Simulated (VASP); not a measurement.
# Re (P6_3/mmc) in VASP: notebook

Aim: see how the results for Re move with the level of theory and the settings. Levels: LDA, PBE, PBEsol+D3(BJ). Tasks: single point.

All numbers are computed with VASP 6.6.1; they aren't measurements. Logs are shortened: lines on timing, memory, paths and dates and some standing lists are left out, and cuts for length are marked.

**1. The cell of the first run**

Symmetry: P6_3/mmc, No. 194, hexagonal system. The conventional cell has a = 2.761 Å, b = 2.761 Å, c = 4.458 Å, α = 90.00°, β = 90.00°, γ = 120.00°. Within 3.6 Å of Re (site symmetry -6m2) lie 12 Re at 2.74 to 2.76 Å.

**2. Single point, LDA, non-collinear spin, zero start, spin-orbit coupling**

The input, INCAR:

```
PREC = Accurate
ENCUT = 560
EDIFF = 1E-6
ISMEAR = -1
SIGMA = 0.05
LREAL = False
LASPH = True
NELM = 200
ALGO = Normal
ISIF = 2
LWAVE = False
LCHARG = True
LNONCOLLINEAR = True
MAGMOM = 0 0 0 0 0 0
LORBIT = 11
LSORBIT = True
GGA_COMPAT = False
LORBMOM = True
LMAXMIX = 4
GGA = CA
LVHAR = True
NBANDS = 42
```

The input, KPOINTS:

```
regular mesh
0
Gamma
  11 11 6
```

The input, POSCAR:

```
Re
1.0
    2.7608000000      0.0000000000      0.0000000000
   -1.3804000000      2.3909229348      0.0000000000
    0.0000000000      0.0000000000      4.4582000000
Re
2
Direct
    0.6666666667      0.3333333333      0.7500000000
    0.3333333333      0.6666666667      0.2500000000
```

Potentials or basis: VASP PAW LDA potentials, release 64 (Re_sv_GW).

The run is started by

```bash
> cat potpaw_LDA.64/Re_sv_GW/POTCAR > POTCAR
> mpirun -np 1 vasp_ncl > vasp.out
```

OUTCAR:

```text
PREC = Accurate
   ENCUT = 560
   EDIFF = 1E-6
   ISMEAR = -1
   LREAL = False
   LASPH = True
   NELM = 200
   ISIF = 2
   LNONCOLLINEAR = True
   LORBIT = 11
   LSORBIT = True
   GGA = CA

 ion  position               nearest neighbor table
   1  0.667  0.333  0.750-   2 2.74   2 2.74   2 2.74   2 2.74   2 2.74   2 2.74
   2  0.333  0.667  0.250-   1 2.74   1 2.74   1 2.74   1 2.74   1 2.74   1 2.74

  LATTYP: Found a hexagonal cell.
 ALAT       =     2.7608000000
 C/A-ratio  =     1.6148217908

  Lattice vectors:

 A1 = (   2.7608000000,   0.0000000000,   0.0000000000)
 A2 = (  -1.3804000000,   2.3909229348,   0.0000000000)
 A3 = (   0.0000000000,   0.0000000000,   4.4582000000)

Analysis of symmetry for initial positions (statically):
=====================================================================
 Subroutine PRICEL returns:
 Original cell was already a primitive cell.

 Routine SETGRP: Setting up the symmetry group for a
 hexagonal supercell.

 Subroutine GETGRP returns: Found 24 space group operations
 (whereof 12 operations were pure point group operations)
 out of a pool of 24 trial point group operations.

The static configuration has the point symmetry D_3d.
 The point group associated with its full space group is D_6h.

Analysis of symmetry for dynamics (positions and initial velocities):
=====================================================================
 Subroutine PRICEL returns:
 Original cell was already a primitive cell.

 Routine SETGRP: Setting up the symmetry group for a
 hexagonal supercell.

 Subroutine GETGRP returns: Found 24 space group operations
 (whereof 12 operations were pure point group operations)
 out of a pool of 24 trial point group operations.

The dynamic configuration has the point symmetry D_3d.
 The point group associated with its full space group is D_6h.

Analysis of structural, dynamic, and magnetic symmetry:
=====================================================================
 Subroutine PRICEL returns:
 Original cell was already a primitive cell.

 Routine SETGRP: Setting up the symmetry group for a
 hexagonal supercell.

 Subroutine GETGRP returns: Found 24 space group operations
 (whereof 12 operations were pure point group operations)
 out of a pool of 24 trial point group operations.

The overall configuration has the point symmetry D_3d.
 The point group associated with its full space group is D_6h.

 Subroutine INISYM returns: Found 24 space group operations
 (whereof 12 operations are pure point group operations),
 and found     1 'primitive' translations

----------------------------------------------------------------------------------------

                                     Primitive cell

  volume of cell :      29.4280

  direct lattice vectors                    reciprocal lattice vectors
     2.760800000  0.000000000  0.000000000     0.362213851  0.209124264  0.000000000
    -1.380400000  2.390922935  0.000000000     0.000000000  0.418248529  0.000000000
     0.000000000  0.000000000  4.458200000     0.000000000  0.000000000  0.224305774

  length of vectors
     2.760800000  2.760800000  4.458200000     0.418248529  0.418248529  0.224305774

  position of ions in fractional coordinates (direct lattice)
     0.666666667  0.333333333  0.750000000
     0.333333333  0.666666667  0.250000000

  ion indices of the primitive-cell ions
   primitive index   ion index
                 1           1
                 2           2

----------------------------------------------------------------------------------------
[... 114 lines left out ...]

 Free energy of the ion-electron system (eV)
  ---------------------------------------------------
  ext. energy  EPLUGINS =         0.00000000
  ---------------------------------------------------
  free energy    TOTEN  =       -34.40989624 eV

  energy without entropy =      -34.39566754  energy(sigma->0) =      -34.40278189

 E-fermi :  12.8376     XC(G=0): -14.4198

 val. band max:       12.8357241614   @ k =   0.2727   0.0909   0.5000
 cond. band min:      12.8435187269   @ k =   0.2727   0.1818   0.5000
 fundamental gap:      0.0077945654
 Fermi energy:        12.8376105207

 k-point     1 :       0.0000    0.0000    0.0000
  band No.  band energies     occupation
      1     -66.6400      1.00000
      2     -66.6400      1.00000
      3     -66.5137      1.00000
      4     -66.5137      1.00000
      5     -35.5255      1.00000
      6     -35.5255      1.00000
[... 1069 lines left out ...]
     41      23.8732      0.00000
     42      23.8732      0.00000

 [... further k-points ...]

------------------------ aborting loop because EDIFF is reached ----------------------------------------

  FORCE on cell =-STRESS in cart. coord.  units (eV):
  Direction    XX          YY          ZZ          XY          YZ          ZX
  --------------------------------------------------------------------------------------
  -------------------------------------------------------------------------------------
  Total       -1.5981433     -1.5981433     -1.8449923      0.0000000     -0.0000000      0.0000000
  in kB      -87.0094114    -87.0094114   -100.4488754      0.0000000     -0.0000000      0.0000000
  external PRESSURE =     -91.4892327 kB  Pullay stress =       0.0000000 kB

 VOLUME and BASIS-vectors are now :
 -----------------------------------------------------------------------------
  energy-cutoff  :      560.00
  volume of cell :       29.43
      direct lattice vectors                 reciprocal lattice vectors
     2.760800000  0.000000000  0.000000000     0.362213851  0.209124264  0.000000000
    -1.380400000  2.390922935  0.000000000     0.000000000  0.418248529  0.000000000
     0.000000000  0.000000000  4.458200000     0.000000000  0.000000000  0.224305774

 POSITION                                       TOTAL-FORCE (eV/Angst)
 -----------------------------------------------------------------------------------
      1.38040      0.79697      3.34365        -0.000000      0.000000      0.000000
     -0.00000      1.59395      1.11455         0.000000     -0.000000     -0.000000
 -----------------------------------------------------------------------------------
    total drift:                                0.000000      0.000000     -0.000000

  FREE ENERGIE OF THE ION-ELECTRON SYSTEM (eV)
  ---------------------------------------------------
  free  energy   TOTEN  =       -34.4098962383 eV

  energy  without entropy=      -34.3956675429  energy(sigma->0) =      -34.40278189

 orbital moment (x)

 # of ion     p       d       f       tot
 ------------------------------------------------
  1         0.000   0.000   0.000   0.000
  2        -0.000  -0.000  -0.000  -0.000
 ------------------------------------------------
           -0.000   0.000   0.000   0.000

 orbital moment (y)

 # of ion     p       d       f       tot
 ------------------------------------------------
  1         0.000  -0.000  -0.000  -0.000
  2         0.000  -0.000   0.000  -0.000
 ------------------------------------------------
            0.000  -0.000  -0.000  -0.000

 orbital moment (z)

 # of ion     p       d       f       tot
 ------------------------------------------------
  1         0.000   0.000  -0.000   0.000
  2         0.000   0.000   0.000   0.000
 ------------------------------------------------
            0.000   0.000   0.000   0.000

 Spin-Orbit-Coupling matrix elements

 Ion:    1  E_soc:     -3.6544258
 l=   1
     0.0000000    -0.5460787    -0.5463257
    -0.5460787     0.0000000    -0.5460787
    -0.5463257    -0.5460787     0.0000000
 l=   2
     0.0000000    -0.0121919     0.0000000    -0.0121919    -0.0504476
    -0.0121919     0.0000000    -0.0385750    -0.0125399    -0.0121919
     0.0000000    -0.0385750     0.0000000    -0.0385750     0.0000000
    -0.0121919    -0.0125399    -0.0385750     0.0000000    -0.0121919
    -0.0504476    -0.0121919     0.0000000    -0.0121919     0.0000000
 l=   3
     0.0000000    -0.0000029     0.0000000     0.0000000     0.0000000    -0.0000029     0.0000454
    -0.0000029     0.0000000     0.0000147     0.0000000     0.0000147    -0.0000014     0.0000102
     0.0000000     0.0000147     0.0000000     0.0000209     0.0000155     0.0000147     0.0000000
     0.0000000     0.0000000     0.0000209     0.0000000     0.0000209     0.0000000     0.0000000
     0.0000000     0.0000147     0.0000155     0.0000209     0.0000000     0.0000147     0.0000000
    -0.0000029    -0.0000014     0.0000147     0.0000000     0.0000147     0.0000000     0.0000102
     0.0000454     0.0000102     0.0000000     0.0000000     0.0000000     0.0000102     0.0000000

 Ion:    2  E_soc:     -3.6544258
 l=   1
     0.0000000    -0.5460787    -0.5463257
    -0.5460787     0.0000000    -0.5460787
    -0.5463257    -0.5460787     0.0000000
 l=   2
     0.0000000    -0.0121919     0.0000000    -0.0121919    -0.0504476
    -0.0121919     0.0000000    -0.0385750    -0.0125399    -0.0121919
     0.0000000    -0.0385750     0.0000000    -0.0385750     0.0000000
    -0.0121919    -0.0125399    -0.0385750     0.0000000    -0.0121919
    -0.0504476    -0.0121919     0.0000000    -0.0121919     0.0000000
 l=   3
     0.0000000    -0.0000029     0.0000000     0.0000000     0.0000000    -0.0000029     0.0000454
    -0.0000029     0.0000000     0.0000147     0.0000000     0.0000147    -0.0000014     0.0000102
     0.0000000     0.0000147     0.0000000     0.0000209     0.0000155     0.0000147     0.0000000
     0.0000000     0.0000000     0.0000209     0.0000000     0.0000209     0.0000000     0.0000000
     0.0000000     0.0000147     0.0000155     0.0000209     0.0000000     0.0000147     0.0000000
    -0.0000029    -0.0000014     0.0000147     0.0000000     0.0000147     0.0000000     0.0000102
     0.0000454     0.0000102     0.0000000     0.0000000     0.0000000     0.0000102     0.0000000

 total charge

# of ion       s       p       d       f       tot
--------------------------------------------------
    1        3.858   6.066   4.119   0.059  14.102
    2        3.858   6.066   4.119   0.059  14.102
--------------------------------------------------
tot          7.716  12.133   8.238   0.118  28.204

 magnetization (x)

# of ion       s       p       d       f       tot
--------------------------------------------------
    1       -0.000   0.000   0.000   0.000  -0.000
    2        0.000   0.000   0.000  -0.000   0.000
--------------------------------------------------
tot          0.000   0.000   0.000   0.000   0.000

 magnetization (y)

# of ion       s       p       d       f       tot
--------------------------------------------------
    1       -0.000  -0.000   0.000  -0.000  -0.000
    2       -0.000   0.000   0.000  -0.000  -0.000
--------------------------------------------------
tot         -0.000   0.000   0.000  -0.000  -0.000

 magnetization (z)

# of ion       s       p       d       f       tot
--------------------------------------------------
    1        0.000   0.000   0.000   0.000   0.000
    2        0.000   0.000   0.000   0.000   0.000
--------------------------------------------------
tot          0.000   0.000   0.000   0.000   0.000
```

Run time: 3.9 min. Hardware: 1 thread of Intel Xeon Platinum 8259CL at 2.50GHz (Skylake/Cascade Lake), shared host; peak memory 0.28 GiB.

Results:

```yaml
Free_energy: -34.4099 eV
Pressure: -9.1 GPa
Net_moment: 0.00 μB per cell
Valence_electrons_inside_the_program's_atomic_spheres: Re 14.10
```

Moments on the atoms (μB; x, y, z):
```
Re  0.00 0.00 0.00
Re  0.00 0.00 0.00
```

Caveat: the cell stands under tension.

(Part 1 of 2 ends here.)
